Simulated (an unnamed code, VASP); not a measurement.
## MgC8: VASP beside the unnamed code

```
Mg C
1.0
     6.33596    0.00000    0.00000
    -3.16798    5.48711    0.00000
     0.00000    0.00000    6.06755
Mg C
1 8
Direct
  0.00000 0.00000 0.50000
  0.60373 0.00000 0.50000
  0.00000 0.60373 0.50000
  0.39627 0.39627 0.50000
  0.39627 0.00000 0.50000
  0.00000 0.39627 0.50000
  0.60373 0.60373 0.50000
  0.33333 0.66667 0.50000
  0.66667 0.33333 0.50000
```

Alike in both runs: functional PBE; k mesh 6 × 6 × 8; occupations gaussian, width 0.01 eV; no spin polarisation.

The unnamed code relaxed the structure, and its values are those at the end. VASP's run is a single point on that final structure, the one shown.

```csv
,VASP,unnamed code
version,VASP 6.6.1,unnamed code
potentials or method,"VASP PAW PBE potentials, release 64 (Mg_sv, C)","scalar-relativistic, plane waves, PAW"
plane-wave cutoff (eV),840,420
valence electrons in the cell,42,42
```

|  | VASP | unnamed code | unnamed code less VASP |
| --- | --- | --- | --- |
| gap on the k mesh at the Fermi level (eV) | none | none | - |
| pressure (GPa) | 0.0 | 0.0 | -0.04 |
| rms of the force components (eV/Å) | 0.036 | 0.001 | -0.0352 |

A gap of «none» marks a metal or a gap that the smearing closes. The functional is the same, so the differences come from potentials, cutoffs and numerics. The unnamed code's warnings: xc potential rough in thin density.

Time and hardware:

- unnamed code: 247 s of wall time on 1 thread of an Intel Xeon Platinum 8375C (Ice Lake), started by `dft run input.yaml --threads 1 --pin off --max-ram 2048MiB --backend cpu --events-out ev --progress --plain --runs-dir out`.

Each time is that of a single run on a host shared with other jobs, which can slow it. The unnamed code's time covers its whole relaxation, of 25 steps. The unnamed code was a development build. These times show the scale of the cost.
